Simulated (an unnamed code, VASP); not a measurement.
**Two plane-wave programs on YIn3N4**

The input INCAR:

```
PREC = Accurate
ENCUT = 520
EDIFF = 1E-6
ISMEAR = 0
SIGMA = 0.01
LREAL = False
LASPH = True
NELM = 60
ALGO = Normal
ISIF = 2
LWAVE = False
LCHARG = True
GGA = PE
LELF = True
LVHAR = True
NBANDS = 45
```

File KPOINTS:

```
regular mesh
0
Gamma
  12 12 2
```

The input POSCAR:

```
YIn3N4
1.0
    3.6171292560      0.0000000000      0.0000000000
   -1.8085646280      3.1325258244      0.0000000000
    0.0000000000      0.0000000000     11.4600051979
In Y N
3 1 4
Direct
    0.3333333333      0.6666666667      0.0036310878
    0.3333333333      0.6666666667      0.4937375153
    0.6666666667      0.3333333333      0.2485443769
    0.6666666667      0.3333333333      0.7444722951
    0.3333333333      0.6666666667      0.1934604136
    0.3333333333      0.6666666667      0.6825012047
    0.6666666667      0.3333333333      0.4386406405
    0.6666666667      0.3333333333      0.9450124660
```

Input for the unnamed code:

```yaml
crystal:
  lattice:
    - [3.617129256, 0.0, 0.0]
    - [-1.808564628, 3.1325258244, 0.0]
    - [0.0, 0.0, 11.4600051979]
  atoms:
    - { symbol: In, position: [0.3333333333, 0.6666666667, 0.0036310878] }
    - { symbol: In, position: [0.3333333333, 0.6666666667, 0.4937375153] }
    - { symbol: In, position: [0.6666666667, 0.3333333333, 0.2485443769] }
    - { symbol: "Y", position: [0.6666666667, 0.3333333333, 0.7444722951] }
    - { symbol: "N", position: [0.3333333333, 0.6666666667, 0.1934604136] }
    - { symbol: "N", position: [0.3333333333, 0.6666666667, 0.6825012047] }
    - { symbol: "N", position: [0.6666666667, 0.3333333333, 0.4386406405] }
    - { symbol: "N", position: [0.6666666667, 0.3333333333, 0.945012466] }
kpoints:
  mp_grid: { grid: [12, 12, 2] }
  band_path:
    path:
      - [0.0, 0.0, 0.0]
      - [0.5, 0.0, 0.0]
      - [0.3333333333, 0.3333333333, 0.0]
      - [0.0, 0.0, 0.5]
      - [0.5, 0.0, 0.5]
      - [0.3333333333, 0.3333333333, 0.5]
    npoints: 1
hamiltonian:
  xc: pbe
scf:
  occupations: { method: fixed }
  n_extra_bands: 6
output:
  forces: true
  stress: true
  eigenvalues: true
```

Alike in both runs: task single point; functional PBE; k mesh 12 × 12 × 2; no spin polarisation.

|  | VASP | unnamed code |
| --- | --- | --- |
| version | VASP 6.6.1 | unnamed code |
| potentials or method | VASP PAW PBE potentials, release 64 (In_d, Y_sv, N) | plane waves, PAW |
| plane-wave cutoff (eV) | 520 | 420 |
| occupations | gaussian, width 0.01 eV | fixed |
| valence electrons in the cell | 70 | 70 |

|  | VASP | unnamed code | unnamed code less VASP |
| --- | --- | --- | --- |
| gap on the k mesh at the Fermi level (eV) | 0.41 | 0.41 | +0.007 |
| pressure (GPa) | 3.1 | 3.0 | -0.10 |
| traceless stress, the component that is largest in VASP (GPa) | 0.13 | 0.11 | -0.021 |
| rms of the force components (eV/Å) | 0.050 | 0.043 | -0.0071 |

Atom by atom the forces differ by 0.007 eV/Å (rms over components).

How long it took:

|  | unnamed code | VASP |
| --- | --- | --- |
| wall time | 13 s | not given |
| run on | 2 threads | 1 core |
| processor | Arm Neoverse V2 | Intel Xeon 6975P-C (Granite Rapids) |
| launch command | `dft run input.yaml --threads 2 --pin off --max-ram 3686MiB --backend cpu --events-out ev --progress --plain --runs-dir out` | `mpirun -np 1 vasp_std > vasp.out` |

Each run was timed once on a host shared with other jobs, which can slow it. A time includes anything else that the run computed. The unnamed code was a development build.
